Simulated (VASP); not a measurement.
Wanted: the native input for a VASP 6.6.1 run.

```yaml
Task: single point
Functional: PBE
Potentials_or_basis: VASP PAW PBE potentials, release 64 (O, Mg, C)
Cutoff: 520 eV
k_mesh: 9 × 9 × 1
Occupations: gaussian, width 0.05 eV
Spin: collinear spin
Starting_moments: "[0.0, 0.0, 0.0, 0.0, 0.0, 0.0, 2.0] μB"
Dipole_correction: yes
Further_INCAR_settings: ALGO = Normal; EDIFF = 1e-06; NBANDS = 27
```

The structure of Mg3CO3 lies in POSCAR:

```
Mg3CO3
1.0
    3.0085896345      0.0000000000      0.0000000000
   -1.5042948172      2.6055150530      0.0000000000
    0.0000000000      0.0000000000     23.0789991983
O Mg C
3 3 1
Direct
    0.3333333333      0.6666666667      0.1733177408
    0.0000000000      0.0000000000      0.2797566348
    0.6666666667      0.3333333333      0.3878522578
    0.6666666667      0.3333333333      0.2265371878
    0.3333333333      0.6666666667      0.3281901435
    0.0000000000      0.0000000000      0.4367173425
    0.3333333333     -0.3333333333      0.5060444388
```

These files were run (other wordings do the same):

INCAR

```
SYSTEM = Mg3CO3
ALGO     = Normal         ! electronic algorithm
DIPOL    = 0.5 0.5 0.334
EDIFF    = 1E-6           ! SCF threshold, eV
ENCUT    = 520            ! plane-wave cutoff, eV
GGA      = PE             ! functional
IDIPOL   = 3            
ISIF     = 2              ! what is computed and relaxed
ISMEAR   = 0              ! smearing method
ISPIN    = 2              ! spin polarisation
LASPH    = .TRUE.         ! aspherical terms in the spheres
LCHARG   = .TRUE.         ! write CHGCAR
LDIPOL   = .TRUE.       
LELF     = .TRUE.         ! ELF
LORBIT   = 11             ! projections on sites
LREAL    = .FALSE.        ! projectors in reciprocal space
LVACPOTAV= .TRUE.       
LVHAR    = .TRUE.       
LWAVE    = .FALSE.        ! write WAVECAR
MAGMOM   = 0 0 0 0 0 0 2  ! initial moments
NBANDS   = 27             ! bands
NELM     = 150            ! most SCF steps
PREC     = Accurate       ! precision mode
SIGMA    = 0.05           ! smearing width, eV
```

KPOINTS

```
k-points
0
G
  9 9 1
  0 0 0
```

Potentials or basis: VASP PAW PBE potentials, release 64 (O, Mg, C).

Launch:

```sh
$ cat potpaw_PBE.64/O/POTCAR potpaw_PBE.64/Mg/POTCAR potpaw_PBE.64/C/POTCAR > POTCAR
$ mpirun -np 1 vasp_std > vasp.out
```

It gave:

The largest force is 2.481 eV/Å. The net moment is 1.19 μB per cell and the site moments are O +0.01, +0.05 (each value once); Mg -0.00, +0.00, +0.03; C +0.53 μB. The valence electrons inside the program's atomic spheres are O 4.81, 5.10, 5.07; Mg 0.39, 0.40 (each value once); C 2.07.

Caveat: a moment this small can come from the mesh or the smearing.

It took 20 min on 1 thread of Oxide Virtual Turin-like Processor, on a shared host, peak memory 0.42 GiB.
